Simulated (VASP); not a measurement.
SiO2, 24 atoms in the cell. The cell holds a slab with vacuum, 24 atoms: a = 4.231 Å, b = 4.231 Å, c = 23.436 Å, α = 90.00°, β = 90.00°, γ = 90.00°. 

```yaml
Program: VASP 6.6.1
Task: single point
Functional: PBE
Potentials_or_basis: VASP PAW PBE potentials, release 64 (Si, O)
Cutoff: 520 eV
k_mesh: 4 × 4 × 1
Occupations: gaussian, width 0.03 eV
Spin: no spin polarisation
Dipole_correction: yes
Further_INCAR_settings: ALGO = Normal; EDIFF = 1e-06; NBANDS = 82; NELMDL = -8
```

Potentials or basis: VASP PAW PBE potentials, release 64 (Si, O).

The run is started by

```console
$ cat potpaw_PBE.64/Si/POTCAR potpaw_PBE.64/O/POTCAR > POTCAR
$ mpirun -np 1 vasp_std > vasp.out
```

Hardware: 1 thread of Oxide Virtual Turin-like Processor, with other jobs on the host.

Q: Estimate the wall time of this run.

A: It took 16 min on 1 thread of Oxide Virtual Turin-like Processor, on a shared host, peak memory 0.46 GiB. Counts: scf iterations 26, k points 6.
